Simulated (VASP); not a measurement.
Here is a VASP 6.6.1 calculation.

POSCAR

```
C
1.0
    0.0000000000      1.7768347253      1.7768347253
    1.7768347253      0.0000000000      1.7768347253
    1.7768347253      1.7768347253      0.0000000000
C
2
Direct
    0.0000000000      0.0000000000      0.0000000000
    0.2500000000      0.2500000000      0.2500000000
```

Contents of INCAR.step1:

```
  PREC = Accurate
  ENCUT = 660
  ISMEAR = 0
  SIGMA = 0.02
  LREAL = False
  LASPH = True
  NELM = 120
  NBANDS = 11
  GGA = PE
  ALGO = Normal
  EDIFF = 1E-5
  LWAVE = True
  LCHARG = False
  GGA_COMPAT = False
```

File INCAR.step2:

```
  PREC = Accurate
  ENCUT = 660
  EDIFF = 1E-6
  ISMEAR = 0
  SIGMA = 0.02
  LREAL = False
  LASPH = True
  NELM = 120
  ALGO = Normal
  ISIF = 2
  LWAVE = False
  LCHARG = True
  METAGGA = R2SCAN
  LMIXTAU = True
  LELF = True
  LVHAR = True
  NBANDS = 11
  ISTART = 1
  GGA_COMPAT = False
```

File KPOINTS:

```
Automatic mesh
0
Gamma
  12 12 12
```

Potentials or basis: VASP PAW PBE potentials, release 64 (C).

Command:

```sh
$ cat potpaw_PBE.64/C/POTCAR > POTCAR
$ cp INCAR.step1 INCAR
$ mpirun -np 1 vasp_std > vasp.out
$ cp INCAR.step2 INCAR
$ mpirun -np 1 vasp_std > vasp.out
```

(1) Estimate the band gap on the k mesh.

(2) What does it give for the pressure?

Answers

(1) 4.37 eV (least direct gap 5.87 eV).

(2) 2.7 GPa.

Caveat: the PAW data sets were made with another functional, which shifts forces and pressure a little.

Time and hardware: the r2SCAN single point behind this (2 atoms in its input) took 38 s of wall time on one MPI rank of Intel Xeon (Emerald Rapids). The host was shared with other jobs, which can slow a run.
